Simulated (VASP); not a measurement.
Fe: electric field gradients with PBE

Crystal: Fe.

```xyz
1
Lattice="2.3678 0.0000 0.0000 0.0000 2.3678 0.0000 0.0000 0.0000 2.3678" Properties=species:S:1:pos:R:3 pbc="T T T"
Fe    0.0000    0.0000    0.0000
```

This isn't the form of Fe at room conditions, which is bcc.

| Quantity | Value |
| --- | --- |
| Program | VASP 6.6.1 |
| Task | electric field gradients |
| Functional | PBE |
| Potentials or basis | VASP PAW PBE potentials, release 64 (Fe) |
| Cutoff | 520 eV |
| k mesh | 14 × 14 × 14 |
| Occupations | fermi-dirac, width 0.03 eV |
| Spin | collinear spin, ferromagnetic start |
| Starting moments | [3.0] μB |
| Dipole correction | no |
| Further INCAR settings | ALGO = Normal; EDIFF = 1e-08; NBANDS = 14 |

```
Pressure                                              : 0.5 GPa
Net moment                                            : 2.45 μB per cell
Site moments                                          : Fe +2.44 μB
Largest electric field gradient by atom               : under 0.05 V/Å² on every atom
Valence electrons inside the program's atomic spheres : Fe 7.18
```

Levels at points of the mesh, in eV from the Fermi level:
Spin up:
| k point | band 1 | band 2 | band 3 | band 4 | band 5 | band 6 | band 7 | band 8 | band 9 | band 10 |
| --- | --- | --- | --- | --- | --- | --- | --- | --- | --- | --- |
| (0.00, 0.00, 0.00) | -7.86 | -3.98 | -3.98 | -0.61 | -0.61 | -0.61 | 18.65 | 18.65 | 18.65 | 22.50 |
| (0.50, 0.00, 0.00) | -4.08 | -3.48 | -1.82 | -1.82 | -1.17 | -0.50 | 4.12 | 22.72 | 25.59 | 26.05 |
| (0.50, 0.50, 0.00) | -4.96 | -3.02 | -1.58 | -1.58 | 0.72 | 4.99 | 4.99 | 10.95 | 11.85 | 29.59 |
| (0.50, 0.50, 0.50) | -3.96 | -3.96 | -3.96 | 0.79 | 0.79 | 11.68 | 11.68 | 11.68 | 12.65 | 16.44 |
Spin down:
```tsv
k point	band 1	band 2	band 3	band 4	band 5	band 6	band 7
(0.00, 0.00, 0.00)	-7.55	-2.39	-2.39	2.45	2.45	2.45	19.28
(0.50, 0.00, 0.00)	-3.02	-1.80	-1.03	1.00	1.00	2.57	5.65
(0.50, 0.50, 0.00)	-3.10	-1.41	1.31	1.31	2.80	5.38	5.38
(0.50, 0.50, 0.50)	-1.70	-1.70	-1.70	2.88	2.88	12.26	12.35
```

Wall time 32 s on 1 thread of AMD EPYC 7R13 Processor (Zen 3), with other jobs on the host, peak memory 0.11 GiB.
